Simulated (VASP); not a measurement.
# TaAs (P4/nmm) in VASP: a series of runs, part 2 of 2

VASP 6.6.1. Earlier steps stand in the parts before.

## 3. Single point, PBE (atoms taken out)

INCAR reads:

```
SYSTEM = TaAs
PREC = Accurate ; ENCUT = 520
EDIFF = 1E-6 ; ISMEAR = 0
SIGMA = 0.1 ; LREAL = .False.
LASPH = .True. ; NELM = 60
ALGO = Normal ; ISIF = 2
LWAVE = .False. ; LCHARG = .True.
GGA = PE ; LELF = .True.
LVHAR = .True. ; NBANDS = 24
```

KPOINTS reads:

```
Automatic mesh
0
Gamma
  12 12 8
  0 0 0
```

POSCAR reads:

```
TaAs
1.0
    4.1820551621      0.0000000000      0.0000000000
    0.0000000000      4.1820551621      0.0000000000
    0.0000000000      0.0000000000      6.0431262967
Ta As
2 2
Direct
    0.0000000000      0.0000000000      0.0000000000
    0.5000000000      0.5000000000      0.0000000000
    0.5000000000      0.0000000000      0.7445882959
    0.0000000000      0.5000000000      0.2554117041
```

Potentials or basis: VASP PAW PBE potentials, release 64 (Ta_pv, As).

Started as:

```console
> cat potpaw_PBE.64/Ta_pv/POTCAR potpaw_PBE.64/As/POTCAR > POTCAR
> mpirun -np 1 vasp_std > vasp.out
```

OUTCAR:

```text
SYSTEM = TaAs
   PREC = Accurate
   ENCUT = 520
   EDIFF = 1E-6
   ISMEAR = 0
   LREAL = .False.
   LASPH = .True.
   NELM = 60
   ISIF = 2
   GGA = PE

 ion  position               nearest neighbor table
   1  0.000  0.000  0.000-   3 2.60   4 2.60   4 2.60   3 2.60   2 2.96   2 2.96   2 2.96   2 2.96

   2  0.500  0.500  0.000-   3 2.60   4 2.60   3 2.60   4 2.60   1 2.96   1 2.96   1 2.96   1 2.96

   3  0.500  0.000  0.745-   1 2.60   2 2.60   2 2.60   1 2.60
   4  0.000  0.500  0.255-   1 2.60   2 2.60   1 2.60   2 2.60

  LATTYP: Found a simple tetragonal cell.
 ALAT       =     4.1820551621
 C/A-ratio  =     1.4450135310

  Lattice vectors:

 A1 = (   4.1820551621,   0.0000000000,   0.0000000000)
 A2 = (   0.0000000000,   4.1820551621,   0.0000000000)
 A3 = (   0.0000000000,   0.0000000000,   6.0431262967)

Analysis of symmetry for initial positions (statically):
=====================================================================
 Subroutine PRICEL returns:
 Original cell was already a primitive cell.

 Routine SETGRP: Setting up the symmetry group for a
 simple tetragonal supercell.

 Subroutine GETGRP returns: Found 16 space group operations
 (whereof  8 operations were pure point group operations)
 out of a pool of 16 trial point group operations.

The static configuration has the point symmetry D_2d.
 The point group associated with its full space group is D_4h.

Analysis of symmetry for dynamics (positions and initial velocities):
=====================================================================
 Subroutine PRICEL returns:
 Original cell was already a primitive cell.

 Routine SETGRP: Setting up the symmetry group for a
 simple tetragonal supercell.

 Subroutine GETGRP returns: Found 16 space group operations
 (whereof  8 operations were pure point group operations)
 out of a pool of 16 trial point group operations.

The dynamic configuration has the point symmetry D_2d.
 The point group associated with its full space group is D_4h.

 Subroutine INISYM returns: Found 16 space group operations
 (whereof  8 operations are pure point group operations),
 and found     1 'primitive' translations

----------------------------------------------------------------------------------------

                                     Primitive cell

  volume of cell :     105.6918

  direct lattice vectors                    reciprocal lattice vectors
     4.182055162  0.000000000  0.000000000     0.239116884  0.000000000  0.000000000
     0.000000000  4.182055162  0.000000000     0.000000000  0.239116884  0.000000000
     0.000000000  0.000000000  6.043126297     0.000000000  0.000000000  0.165477263

  length of vectors
     4.182055162  4.182055162  6.043126297     0.239116884  0.239116884  0.165477263

  position of ions in fractional coordinates (direct lattice)
     0.000000000  0.000000000  0.000000000
     0.500000000  0.500000000  0.000000000
     0.500000000  0.000000000  0.744588296
     0.000000000  0.500000000  0.255411704

  ion indices of the primitive-cell ions
   primitive index   ion index
                 1           1
                 2           2
                 3           3
                 4           4

----------------------------------------------------------------------------------------
[... 27 lines left out ...]
  0.000000  0.000000  0.000000      1.000000
  0.083333  0.000000  0.000000      4.000000
  0.166667  0.000000  0.000000      4.000000
  0.250000  0.000000  0.000000      4.000000
  0.333333  0.000000  0.000000      4.000000
  0.416667  0.000000  0.000000      4.000000
[... 16 lines left out ...]
  0.333333  0.333333  0.000000      4.000000
  0.416667  0.333333  0.000000      8.000000
 [... further k-points ...]
   k-points           NKPTS =    140   k-points in BZ     NKDIM =    140   number of bands    NBANDS=     24
   number of dos      NEDOS =    301   number of ions     NIONS =      4
   total plane-waves  NPLWV =  49152
   dimension x,y,z NGX =    32 NGY =   32 NGZ =   48
   dimension x,y,z NGXF=    64 NGYF=   64 NGZF=   96
   ions per type =               2   2
   NGX,Y,Z   is equivalent  to a cutoff of  12.72, 12.72, 13.20 a.u.
   NGXF,Y,Z  is equivalent  to a cutoff of  25.44, 25.44, 26.41 a.u.
 SYSTEM =  TaAs
   PREC   = accura    normal or accurate (medium, high low for compatibility)
   ISTART =      0    job   : 0-new  1-cont  2-samecut
   ICHARG =      2    charge: 1-file 2-atom 10-const
   ISPIN  =      1    spin polarized calculation?
   LNONCOLLINEAR =      F non collinear calculations
   LSORBIT =      F    spin-orbit coupling
   LASPH  =      T    aspherical Exc in radial PAW
   ENCUT  =  520.0 eV  38.22 Ry    6.18 a.u.   7.78  7.78 11.24*2*pi/ulx,y,z
   NELM   =     60;   NELMIN=  2; NELMDL= -5     # of ELM steps
   EDIFF  = 0.1E-05   stopping-criterion for ELM
   LREAL  =      F    real-space projection
   EDIFFG = 0.1E-04   stopping-criterion for IOM
   NSW    =      0    number of steps for IOM
   IBRION =     -1    ionic relax: 0-MD 1-quasi-New 2-CG
   NFREE  =      0    steps in history (QN), initial steepest desc. (CG)
   ISIF   =      2    stress and relaxation
   ISYM   =      2    0-nonsym 1-usesym 2-fastsym
   POTIM  = 0.5000    time-step for ionic-motion
   TEBEG  =    0.0;   TEEND  =   0.0 temperature during run
   PSTRESS=    0.0 pullay stress
   NELECT =      32.0000    total number of electrons
   NUPDOWN=      -1.0000    fix difference up-down
   EMIN   =  10.00;   EMAX   =-10.00  energy-range for DOS
   EFERMI =   0.00;   METHOD = LEGACY
   ISMEAR =     0;   SIGMA  =   0.10  broadening in eV -4-tet -1-fermi 0-gaus
   EFERMI_NEDOS =   21; number of points for ismear=-14 and -15
   IALGO  =     38    algorithm
   IMIX   =      4    mixing-type and parameters
     AMIX     =   0.40;   BMIX     =  1.00
     AMIX_MAG =   1.60;   BMIX_MAG =  1.00
  volume/ion in A,a.u.               =      26.42       178.31
  Fermi-wavevector in a.u.,A,eV,Ry     =   1.099287  2.077351 16.441715  1.208432
  Thomas-Fermi vector in A             =   2.235679
   LORBIT       =      0    0 simple, 1 ext, 2 COOP (PROOUT), +10 PAW based schemes
   GGA     = PE    functional components
   LHFCALC =     F    Hartree Fock is set to
   AEXX    =    0.0000 exact exchange contribution
   IVDW    =     0    specifies the selected vdW correction
   LEPSILON=     F    determine dielectric tensor
   LRPA    =     F    only Hartree local field effects (RPA)
 non-spin polarized calculation
 Gauss-broadening in eV      SIGMA  =   0.10
  energy-cutoff  :      520.00
  volume of cell :      105.69
 maximum number of plane-waves:      2868
 NGX is ok and might be reduce to    32

 number of electron      31.9999995 magnetization

 Free energy of the ion-electron system (eV)
  ---------------------------------------------------
  ext. energy  EPLUGINS =         0.00000000
  ---------------------------------------------------
  free energy    TOTEN  =       -32.55776355 eV

  energy without entropy =      -32.54237351  energy(sigma->0) =      -32.55006853

 E-fermi :   2.9049     XC(G=0):  -9.4212

 val. band max:        2.8987568699   @ k =   0.5000   0.0000   0.3750
 cond. band min:       2.9061753823   @ k =   0.5000   0.0000   0.2500
 fundamental gap:      0.0074185124
 Fermi energy:         2.9049241713

 k-point     1 :       0.0000    0.0000    0.0000
  band No.  band energies     occupation
      1     -32.0116      2.00000
      2     -31.9276      2.00000
      3     -31.9276      2.00000
      4     -31.8683      2.00000
      5     -31.4061      2.00000
      6     -31.4061      2.00000
[... 637 lines left out ...]
     23       7.3565      0.00000
     24       7.6831      0.00000

 [... further k-points ...]

------------------------ aborting loop because EDIFF is reached ----------------------------------------

  FORCE on cell =-STRESS in cart. coord.  units (eV):
  Direction    XX          YY          ZZ          XY          YZ          ZX
  --------------------------------------------------------------------------------------
  -------------------------------------------------------------------------------------
  Total        0.1253265      0.1253265      0.1337317      0.0000000      0.0000000      0.0000000
  in kB        1.8998198      1.8998198      2.0272338      0.0000000      0.0000000      0.0000000
  external PRESSURE =       1.9422911 kB  Pullay stress =       0.0000000 kB

 VOLUME and BASIS-vectors are now :
 -----------------------------------------------------------------------------
  energy-cutoff  :      520.00
  volume of cell :      105.69
      direct lattice vectors                 reciprocal lattice vectors
     4.182055162  0.000000000  0.000000000     0.239116884  0.000000000  0.000000000
     0.000000000  4.182055162  0.000000000     0.000000000  0.239116884  0.000000000
     0.000000000  0.000000000  6.043126297     0.000000000  0.000000000  0.165477263

 POSITION                                       TOTAL-FORCE (eV/Angst)
 -----------------------------------------------------------------------------------
      0.00000      0.00000      0.00000         0.000000     -0.000000      0.000000
      2.09103      2.09103      0.00000         0.000000      0.000000      0.000000
      2.09103      0.00000      4.49964         0.000000      0.000000     -0.044735
      0.00000      2.09103      1.54349         0.000000      0.000000      0.044735
 -----------------------------------------------------------------------------------
    total drift:                                0.000000     -0.000000     -0.000000

  FREE ENERGIE OF THE ION-ELECTRON SYSTEM (eV)
  ---------------------------------------------------
  free  energy   TOTEN  =       -32.5577635512 eV

  energy  without entropy=      -32.5423735134  energy(sigma->0) =      -32.55006853
```

Run time: 5 min. Hardware: 1 thread of AMD EPYC 7R13 (Zen 3), shared host; peak memory 0.41 GiB.

Results:

| Quantity | Value |
| --- | --- |
| Free energy | -32.5578 eV |
| Pressure | 0.2 GPa |
| Largest force | 0.045 eV/Å |
| Band gap on the k mesh | zero (bands 16 and 17 overlap by 1.73 eV) |

Forces on the atoms (eV/Å):
```
Ta   0.000  0.000  0.000
Ta   0.000  0.000  0.000
As   0.000  0.000 -0.045
As   0.000  0.000  0.045
```

Levels at points of the mesh, in eV from the Fermi level:
```
           k point  band 14  band 15  band 16  band 17  band 18  band 19
(0.00, 0.00, 0.00)    -1.68    -1.68     0.59     1.04     1.79     1.96
(0.50, 0.00, 0.00)    -2.60     0.01     0.01     0.24     0.24     0.97
(0.50, 0.50, 0.00)    -1.75    -1.13    -1.13    -0.79    -0.79     1.84
(0.00, 0.00, 0.50)    -1.44    -1.44     0.63     0.79     1.81     2.98
(0.50, 0.00, 0.50)    -2.45    -0.01    -0.01     0.35     0.35     0.76
(0.50, 0.50, 0.50)    -1.54    -0.97    -0.97    -0.80    -0.80     1.43
```

Caveat: the cell differs from its parent crystal (atoms taken out); spin-orbit coupling is left out, which moves the levels of the heavy elements; this functional lacks dispersion, which binds layers or chains, so the pressure and a relaxed spacing across them are unreliable.

The gap in the log of VASP goes by the Fermi energy; the results here count the filled bands.